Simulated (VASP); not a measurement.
# BaTiO3 (Amm2) in VASP: notebook, part 2 of 2

VASP 6.6.1.

### Step 4. Single point, r2SCAN (12.63 Å³/atom)

This run uses another cell than the first one, of 12.63 Å³/atom.

POSCAR

```
BaTiO3
1.0
    3.9233771595      0.0000000000      0.0000000000
    0.0000000000      2.8288781263      2.8451764595
    0.0000000000     -2.8288781263      2.8451764595
Ba Ti O
1 1 3
Direct
    0.0000000000      0.0084123025      0.0084123025
    0.5000000000      0.5239607255      0.5239607255
    0.0000000000      0.4903884368      0.4903884368
    0.5000000000      0.4939726215      0.9801459137
    0.5000000000      0.9801459137      0.4939726215
```

INCAR.step1

```
PREC     = Accurate       # precision mode
ENCUT    = 520            # plane-wave cutoff, eV
ISMEAR   = 0              # smearing method
SIGMA    = 0.01           # smearing width, eV
LREAL    = F              # projectors in reciprocal space
LASPH    = T              # aspherical terms in the spheres
NELM     = 80             # most SCF steps
NBANDS   = 28             # bands
GGA      = PE             # functional
ALGO     = Normal         # electronic algorithm
EDIFF    = 1E-4           # SCF threshold, eV
LWAVE    = T              # write WAVECAR
LCHARG   = F              # write CHGCAR
```

INCAR.step2

```
PREC     = Accurate       # precision mode
ENCUT    = 520            # plane-wave cutoff, eV
EDIFF    = 1E-6           # SCF threshold, eV
ISMEAR   = 0              # smearing method
SIGMA    = 0.01           # smearing width, eV
LREAL    = F              # projectors in reciprocal space
LASPH    = T              # aspherical terms in the spheres
NELM     = 80             # most SCF steps
ALGO     = Normal         # electronic algorithm
ISIF     = 2              # what is computed and relaxed
LWAVE    = F              # write WAVECAR
LCHARG   = F              # write CHGCAR
METAGGA  = R2SCAN         # meta-GGA
LMIXTAU  = T            
NBANDS   = 28             # bands
ISTART   = 1
```

KPOINTS

```
Automatic mesh
0
Gamma
  6 6 6
```

Potentials or basis: VASP PAW PBE potentials, release 64 (Ba_sv, Ti_sv, O).

The run is started by

```sh
> cat potpaw_PBE.64/Ba_sv/POTCAR potpaw_PBE.64/Ti_sv/POTCAR potpaw_PBE.64/O/POTCAR > POTCAR
> cp INCAR.step1 INCAR
> mpirun -np 1 vasp_std > vasp.out
> cp INCAR.step2 INCAR
> mpirun -np 1 vasp_std > vasp.out
```

OUTCAR:

```text
PREC = Accurate
   ENCUT = 520
   EDIFF = 1E-6
   ISMEAR = 0
   LREAL = F
   LASPH = T
   NELM = 80
   ISIF = 2
   METAGGA = R2SCAN
   ISTART = 1

 ion  position               nearest neighbor table
   1  0.000  0.008  0.008-   3 2.74   4 2.77   5 2.77   4 2.77   5 2.77   3 2.83   3 2.83   5 2.85
                             4 2.85   5 2.85   4 2.85   3 2.95   2 3.38   2 3.38   2 3.44   2 3.44
   2  0.500  0.524  0.524-   4 1.83   5 1.83   3 1.97   3 1.97   5 2.19   4 2.19   1 3.38   1 3.38
                             1 3.44   1 3.44   1 3.44   1 3.44   1 3.53   1 3.53
   3  0.000  0.490  0.490-   2 1.97   2 1.97   1 2.74   1 2.83   1 2.83   1 2.95
   4  0.500  0.494  0.980-   2 1.83   2 2.19   1 2.77   1 2.77   1 2.85   1 2.85
   5  0.500  0.980  0.494-   2 1.83   2 2.19   1 2.77   1 2.77   1 2.85   1 2.85

  LATTYP: Found a base centered orthorhombic cell.
 ALAT       =     5.6577562526
 B/A-ratio  =     1.0057614123
 C/A-ratio  =     0.6934510757

  Lattice vectors:

 A1 = (   0.0000000000,   2.8288781263,  -2.8451764595)
 A2 = (   0.0000000000,   2.8288781263,   2.8451764595)
 A3 = (   3.9233771595,   0.0000000000,   0.0000000000)

[... 182 lines left out ...]

 val. band max:        3.6414177579   @ k =   0.5000   0.5000   0.5000
 cond. band min:       6.3669537269   @ k =   0.0000   0.0000   0.0000
 fundamental gap:      2.7255359691
 Fermi energy:         3.7228814348

 k-point     1 :       0.0000    0.0000    0.0000
  band No.  band energies     occupation
      1     -54.8006      2.00000
      2     -30.0526      2.00000
      3     -30.0428      2.00000
      4     -29.9711      2.00000
      5     -21.8451      2.00000
      6     -14.2390      2.00000
[... 733 lines left out ...]
     27      12.5699      0.00000
     28      13.0061      0.00000

 [... further k-points ...]

------------------------ aborting loop because EDIFF is reached ----------------------------------------

  FORCE on cell =-STRESS in cart. coord.  units (eV):
  Direction    XX          YY          ZZ          XY          YZ          ZX
  --------------------------------------------------------------------------------------
  -------------------------------------------------------------------------------------
  Total        3.0622278      3.1869408      2.9800736      0.0000000      0.0000000      0.0000000
  in kB       77.6845375     80.8483335     75.6003960      0.0000000      0.0000000      0.0000000
  external PRESSURE =      78.0444223 kB  Pullay stress =       0.0000000 kB

 VOLUME and BASIS-vectors are now :
 -----------------------------------------------------------------------------
  energy-cutoff  :      520.00
  volume of cell :       63.16
      direct lattice vectors                 reciprocal lattice vectors
     3.923377160  0.000000000  0.000000000     0.254882454  0.000000000  0.000000000
     0.000000000  2.828878126  2.845176460     0.000000000  0.176748512  0.175736025
     0.000000000 -2.828878126  2.845176460     0.000000000 -0.176748512  0.175736025

 POSITION                                       TOTAL-FORCE (eV/Angst)
 -----------------------------------------------------------------------------------
      0.00000      0.00000      0.04787         0.000000     -0.000000     -0.065180
      1.96169      0.00000      2.98152         0.000000     -0.000000     -0.526836
      0.00000      0.00000      2.79048         0.000000     -0.000000     -0.012516
      1.96169     -1.37532      4.19413         0.000000     -0.313498      0.302266
      1.96169      1.37532      4.19413         0.000000      0.313498      0.302266
 -----------------------------------------------------------------------------------
    total drift:                                0.000000      0.000001      0.000798

  FREE ENERGIE OF THE ION-ELECTRON SYSTEM (eV)
  ---------------------------------------------------
  free  energy   TOTEN  =       -74.2054546942 eV

  energy  without entropy=      -74.2054546942  energy(sigma->0) =      -74.20545469
```

Wall time 2.2 min (1 thread of Intel Xeon 6975P-C (Granite Rapids), shared host); peak memory 0.23 GiB.

Results:

* Free energy: -74.2055 eV
* Pressure: 7.8 GPa
* Largest force: 0.527 eV/Å
* Band gap on the k mesh: 2.73 eV (least direct gap 3.18 eV)

Forces in eV/Å, atoms in the order of the input:
```
Ba   0.000  0.000 -0.065
Ti   0.000  0.000 -0.527
O    0.000  0.000 -0.013
O    0.000 -0.313  0.302
O    0.000  0.313  0.302
```

Stress tensor (GPa, compression positive):
```
7.77 0.00 0.00
0.00 8.08 0.00
0.00 0.00 7.56
```

Levels at points of the mesh, in eV from the valence-band top:
| k point | band 17 | band 18 | band 19 | band 20 | band 21 | band 22 | band 23 | band 24 |
| --- | --- | --- | --- | --- | --- | --- | --- | --- |
| (0.00, 0.00, 0.00) | -1.21 | -0.56 | -0.54 | -0.45 | 2.73 | 2.96 | 3.03 | 4.92 |
| (0.50, 0.00, 0.00) | -1.73 | -1.56 | -1.27 | -1.14 | 3.14 | 4.22 | 4.44 | 4.91 |
| (0.00, 0.50, 0.00) | -1.92 | -1.72 | -1.01 | -0.83 | 2.97 | 4.29 | 4.30 | 4.91 |
| (0.50, 0.50, 0.00) | -1.75 | -0.96 | -0.92 | -0.09 | 4.33 | 4.36 | 4.72 | 5.44 |
| (0.00, 0.50, 0.50) | -1.66 | -0.95 | -0.86 | -0.30 | 4.28 | 4.34 | 4.62 | 5.77 |
| (0.50, 0.50, 0.50) | -2.41 | -0.22 | -0.03 | 0.00 | 4.85 | 4.89 | 5.03 | 7.20 |

Caveat: the cell stands under pressure; the PAW data sets were made with another functional, which shifts forces and pressure a little; spin-orbit coupling is left out, which moves the levels of the heavy elements.

### Step 5. Single point, r2SCAN

This run uses another cell than the first one, of 13.02 Å³/atom.

Changes to POSCAR since step 4:

```diff
@@ -2,5 +2,5 @@
 1.0
-    3.9233771595      0.0000000000      0.0000000000
-    0.0000000000      2.8288781263      2.8451764595
-    0.0000000000     -2.8288781263      2.8451764595
+    3.9634143856      0.0000000000      0.0000000000
+    0.0000000000      2.8577462235      2.8742108777
+    0.0000000000     -2.8577462235      2.8742108777
 Ba Ti O
```

INCAR.step1

```
ALGO = Normal
EDIFF = 1E-4
ENCUT = 520
GGA = PE
ISMEAR = 0
LASPH = True
LCHARG = False
LREAL = False
LWAVE = True
NBANDS = 28
NELM = 80
PREC = Accurate
SIGMA = 0.01
```

INCAR.step2

```
ALGO = Normal
EDIFF = 1E-6
ENCUT = 520
ISIF = 2
ISMEAR = 0
ISTART = 1
LASPH = True
LCHARG = False
LMIXTAU = True
LREAL = False
LWAVE = False
METAGGA = R2SCAN
NBANDS = 28
NELM = 80
PREC = Accurate
SIGMA = 0.01
```

KPOINTS

```
k-points
0
Gamma
  6 6 6
```

The run is started by

```sh
> cat potpaw_PBE.64/Ba_sv/POTCAR potpaw_PBE.64/Ti_sv/POTCAR potpaw_PBE.64/O/POTCAR > POTCAR
> cp INCAR.step1 INCAR
> mpirun -np 1 vasp_std > vasp.out
> cp INCAR.step2 INCAR
> mpirun -np 1 vasp_std > vasp.out
```

Wall time 2.2 min (1 thread of Intel Xeon 6975P-C (Granite Rapids), shared host); peak memory 0.24 GiB.

The run converged. Its results:

- Free energy: -74.2665 eV
- Pressure: 1.9 GPa
- Largest force: 0.174 eV/Å
- Band gap on the k mesh: 2.64 eV (least direct gap 3.12 eV)

Forces on the atoms (eV/Å):
```
Ba   0.000  0.000 -0.032
Ti   0.000  0.000 -0.174
O    0.000  0.000  0.017
O    0.000 -0.079  0.095
O    0.000  0.079  0.095
```

Stress tensor (GPa, compression positive):
```
1.86 0.00 0.00
0.00 2.04 0.00
0.00 0.00 1.89
```

Levels at points of the mesh, in eV from the valence-band top:
```tsv
k point	band 17	band 18	band 19	band 20	band 21	band 22	band 23	band 24
(0.00, 0.00, 0.00)	-1.16	-0.57	-0.55	-0.47	2.64	2.86	2.93	4.69
(0.50, 0.00, 0.00)	-1.67	-1.53	-1.26	-1.14	3.03	4.05	4.26	4.68
(0.00, 0.50, 0.00)	-1.85	-1.69	-1.00	-0.83	2.86	4.11	4.13	4.68
(0.50, 0.50, 0.00)	-1.77	-0.98	-0.94	-0.08	4.16	4.18	4.54	5.19
(0.00, 0.50, 0.50)	-1.67	-0.96	-0.88	-0.29	4.11	4.16	4.44	5.49
(0.50, 0.50, 0.50)	-2.42	-0.21	-0.03	0.00	4.64	4.68	4.82	7.03
```

Caveat: the PAW data sets were made with another functional, which shifts forces and pressure a little; spin-orbit coupling is left out, which moves the levels of the heavy elements.

### Step 6. The runs side by side

| level | cell | gap on the mesh (eV) | pressure (GPa) | largest force (eV/Å) |
| --- | --- | --- | --- | --- |
| PBE | a = 4.051, b = 4.186, c = 4.186 Å, angles 89.5, 90.0, 90.0°, 5 atoms, atomic positions A | 2.20 | -6.6 | 0.56 |
| r2SCAN | a = 3.883, b = 3.970, c = 3.970 Å, angles 89.7, 90.0, 90.0°, 5 atoms, atomic positions B | 2.81 | 14.7 | 0.91 |
| r2SCAN | a = 3.923, b = 4.012, c = 4.012 Å, angles 89.7, 90.0, 90.0°, 5 atoms, atomic positions B | 2.73 | 7.8 | 0.53 |
| r2SCAN | a = 3.963, b = 4.053, c = 4.053 Å, angles 89.7, 90.0, 90.0°, 5 atoms, atomic positions B | 2.64 | 1.9 | 0.17 |

Alike in all rows: task single point; potentials or basis VASP PAW PBE potentials, release 64 (Ba_sv, Ti_sv, O); no spin polarisation; k mesh 6 × 6 × 6; cutoff (eV) 520; smearing gaussian 0.01 eV.

Caveats: spin-orbit coupling is left out, which moves the levels of the heavy elements; the PAW data sets were made with another functional, which shifts forces and pressure a little (at least some runs); the cell stands under pressure (at least some runs); the cell stands under tension (at least some runs).

Absolute energies hang on the potentials; compare differences alone.
